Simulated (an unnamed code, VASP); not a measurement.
**Mg3CdSe4 in VASP and in the unnamed code**

```
Mg Cd Se
1.0
     4.28406    0.00000    0.00000
     0.00000    4.28406    0.00000
     0.00000    0.00000   12.03726
Mg Cd Se
3 1 4
Direct
  0.00000 0.00000 0.75461
  0.50000 0.50000 0.00000
  0.00000 0.00000 0.24539
  0.50000 0.50000 0.50000
  0.50000 0.00000 0.12270
  0.00000 0.50000 0.36708
  0.50000 0.00000 0.63292
  0.00000 0.50000 0.87730
```

Alike in both runs: task relaxation of cell and atoms; functional PBE; k mesh 6 × 6 × 4; occupations gaussian, width 0.02 eV; no spin polarisation.

```csv
,VASP,unnamed code
version,VASP 6.6.1,unnamed code
potentials or method,"VASP PAW PBE potentials, release 64 (Mg, Cd, Se)","scalar-relativistic, plane waves, PAW"
plane-wave cutoff (eV),600,420
valence electrons in the cell,42,114
```

The unnamed code gave:

- gap on the k mesh at the Fermi level, each at its own relaxed structure (eV): 1.87
- relaxed volume (Å³/atom): 27.62
- relaxed length of the cell vector where the two differ most in proportion (Å): 4.284

Estimate VASP's values.

gap on the k mesh at the Fermi level, each at its own relaxed structure (eV): 1.87; relaxed volume (Å³/atom): 27.60; relaxed length of the cell vector where the two differ most in proportion (Å): 4.282.

VASP's potentials hold 42 valence electrons a cell and the unnamed code's 114, so a difference there can come from the potentials and not from the codes.

How long it took:

- unnamed code: 39 s of wall time on 4 threads of an Arm Neoverse N1, started by `dft run input.yaml --threads 4 --pin off --max-ram 8192MiB --backend cpu --events-out ev --progress --plain --runs-dir out`.

Each run was timed once on a host shared with other jobs, which can slow it. The unnamed code's time covers its whole relaxation, of 2 steps. The unnamed code was a development build. These times show the scale of the cost.
